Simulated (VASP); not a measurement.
## CdSe: single point with PBE

Crystal: CdSe.

```
Cd Se
1.0
     4.38288    0.00000    0.00000
    -2.19144    3.79569    0.00000
     0.00000    0.00000    7.15489
Cd Se
2 2
Direct
  0.66667 0.33333 0.50006
  0.33333 0.66667 0.00006
  0.66667 0.33333 0.87580
  0.33333 0.66667 0.37580
```

```yaml
Program: VASP 6.6.1
Task: single point
Functional: PBE
Potentials_or_basis: VASP PAW PBE potentials, release 64 (Cd, Se)
Cutoff: 500 eV
k_mesh: 6 × 6 × 2
Occupations: gaussian, width 0.01 eV
Spin: no spin polarisation
```

```yaml
Pressure: 0.2 GPa
Largest_force: 0.005 eV/Å
Band_gap_on_the_k_mesh: 0.54 eV
```

Forces in eV/Å, atoms in the order of the input:
```
Cd   0.000  0.000  0.005
Cd   0.000  0.000  0.005
Se   0.000  0.000 -0.005
Se   0.000  0.000 -0.005
```

Levels at points of the mesh, in eV from the valence-band top:
```csv
k point,band 15,band 16,band 17,band 18,band 19,band 20,band 21,band 22
"(0.00, 0.00, 0.00)",-0.69,-0.04,0.00,0.00,0.54,2.14,5.85,5.85
"(0.50, 0.00, 0.00)",-2.42,-1.68,-1.20,-0.68,3.09,3.33,4.78,5.94
"(0.00, 0.00, 0.50)",-0.36,-0.36,-0.36,-0.36,2.26,2.26,5.76,5.76
"(0.50, 0.00, 0.50)",-1.24,-1.24,-1.22,-1.22,2.90,2.90,4.83,4.83
```

It took 35 s on 1 thread of Intel Xeon 8481C, on a shared host, peak memory 0.23 GiB.

Caveat: the k points lie up to 0.44 Å⁻¹ apart; semilocal functionals underestimate gaps, and a narrow one can read as zero.
